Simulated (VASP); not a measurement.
A run of VASP 6.6.1 is set up as follows.

The input INCAR:

```
SYSTEM = ZnCdTeS4
  PREC = Accurate
  ENCUT = 500
  EDIFF = 1E-6
  ISMEAR = 0
  SIGMA = 0.15
  LREAL = .FALSE.
  LASPH = .TRUE.
  NELM = 120
  ALGO = Normal
  ISIF = 2
  LWAVE = .FALSE.
  LCHARG = .TRUE.
  GGA = PE
  LELF = .TRUE.
  LVHAR = .TRUE.
  NBANDS = 36
  GGA_COMPAT = .FALSE.
```

The input KPOINTS:

```
regular mesh
0
G
  3 3 2
  0 0 0
```

POSCAR

```
ZnCdTeS4
1.0
    5.1155142094      0.0000000029      0.0000000000
   -2.5577571072      4.4301652574      0.0000000000
    0.0000000000      0.0000000000      7.4122277553
Zn Cd Te S
1 1 1 4
Direct
    0.3333333333      0.6666666667      0.0000000000
    0.3333333333      0.6666666667      0.5000000000
    0.6666666667      0.3333333333      0.0000000000
    0.0000000000      0.0000000000      0.6339934463
    0.0000000000      0.0000000000      0.3660065537
    0.6666666667      0.3333333333      0.6467009853
    0.6666666667      0.3333333333      0.3532990147
```

Potentials or basis: VASP PAW PBE potentials, release 64 (Zn, Cd, Te, S).

Command:

```sh
$ cat potpaw_PBE.64/Zn/POTCAR potpaw_PBE.64/Cd/POTCAR potpaw_PBE.64/Te/POTCAR potpaw_PBE.64/S/POTCAR > POTCAR
$ mpirun -np 1 vasp_std > vasp.out
```

Problem. Estimate the band gap on the k mesh.

Solution. Zero (bands 27 and 28 overlap by 1.04 eV).

Problem. What does it give for the largest force?

Solution. 0.198 eV/Å.

Stress tensor (GPa, compression positive):
```
 0.04  0.00  0.00
 0.00  0.04  0.00
 0.00  0.00 -0.60
```

Caveat: the k points lie up to 0.47 Å⁻¹ apart, too coarse for converged energies and pressures of a metal; spin-orbit coupling is left out, which moves the levels of the heavy elements.

Time and hardware: the PBE single point behind this (7 atoms in its input) took 35 s on one MPI rank of Intel Xeon 8481C. The host was shared with other jobs.
